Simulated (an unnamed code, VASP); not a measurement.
# Two plane-wave programs on Si

File INCAR:

```
SYSTEM = Si
PREC     = Accurate       ! precision mode
ENCUT    = 520            ! plane-wave cutoff, eV
EDIFF    = 1E-6           ! SCF threshold, eV
ISMEAR   = 0              ! smearing method
SIGMA    = 0.05           ! smearing width, eV
LREAL    = .FALSE.        ! projectors in reciprocal space
LASPH    = .TRUE.         ! aspherical terms in the spheres
NELM     = 150            ! most SCF steps
ALGO     = Normal         ! electronic algorithm
ISIF     = 2              ! what is computed and relaxed
LWAVE    = .FALSE.        ! write WAVECAR
LCHARG   = .FALSE.        ! write CHGCAR
ISPIN    = 2              ! spin polarisation
MAGMOM   = 0 0 0 0 2      ! initial moments
LORBIT   = 11             ! projections on sites
LDIPOL   = .TRUE.       
IDIPOL   = 3            
DIPOL    = 0.5 0.5 0.309
GGA      = CA             ! functional
NBANDS   = 22             ! bands
```

The input KPOINTS:

```
Automatic mesh
0
G
  7 7 1
  0 0 0
```

Contents of POSCAR:

```
Si
1.0
    3.8195065206      0.0000000000      0.0000000000
    0.0000000000      3.8195065206      0.0000000000
    0.0000000000      0.0000000000     21.0645252450
Si
5
Direct
    0.0000000000      0.5000000000      0.1898927203
    0.0000000000      0.0000000000      0.2540004780
    0.5000000000      0.0000000000      0.3202822601
    0.5000000000      0.5000000000      0.3828486591
    0.8750000000      0.8750000000      0.4004137357
```

Input for the unnamed code:

```yaml
crystal:
  lattice:
    - [3.8195065206, 0.0, 0.0]
    - [0.0, 3.8195065206, 0.0]
    - [0.0, 0.0, 21.064525245]
  atoms:
    - { symbol: Si, position: [0.0, 0.5, 0.1898927203] }
    - { symbol: Si, position: [0.0, 0.0, 0.254000478] }
    - { symbol: Si, position: [0.5, 0.0, 0.3202822601] }
    - { symbol: Si, position: [0.5, 0.5, 0.3828486591] }
    - { symbol: Si, position: [0.875, 0.875, 0.4004137357], spin: 2.0 }
basis:
  ecutwfc: 420
kpoints:
  mp_grid: { grid: [7, 7, 1] }
hamiltonian:
  xc: lda
  pseudopotentials: { kind: paw, paw: { folder: soft_1 } }
scf:
  occupations: { method: gaussian, width: 0.05 }
output:
  forces: true
  eigenvalues: true
  populations: true
magnetization:
  spin_polarized: true
efield:
  axis: 3
  dipole_correction: true
  ramp_width: 0.04
```

Alike in both runs: task single point; functional LDA; k mesh 7 × 7 × 1; occupations gaussian, width 0.05 eV; collinear spin.

|  | VASP | unnamed code |
| --- | --- | --- |
| version | VASP 6.6.1 | unnamed code |
| potentials or method | VASP PAW LDA potentials, release 64 (Si), cutoff 520 eV | scalar-relativistic, plane waves, PAW |
| valence electrons in the cell | 20 | 20 |

```csv
,VASP,unnamed code,unnamed code less VASP
gap on the k mesh at the Fermi level (eV),none,none,-
rms of the force components (eV/Å),1.717,1.721,+0.0041
net moment per atom (μB),0.00,0.00,0.000
```

LDA's correlation is that of Perdew and Zunger in VASP and of Perdew and Wang (1992) in the unnamed code. Atom by atom the forces differ by 0.005 eV/Å (rms over components). A gap of «none» marks a metal or a gap that the smearing closes. The unnamed code's warnings: seeded moment not kept.

Run times:

- unnamed code: 45 s of wall time on 1 thread of an Arm Neoverse V1, started by `dft run input.yaml --threads 1 --pin off --max-ram 3072MiB --backend cpu --events-out ev --progress --plain --runs-dir out`.

Each time is that of a single run on a host shared with other jobs, which can slow it. A run may also have computed things that aren't shown. The unnamed code was a development build. These times show the scale of the cost.
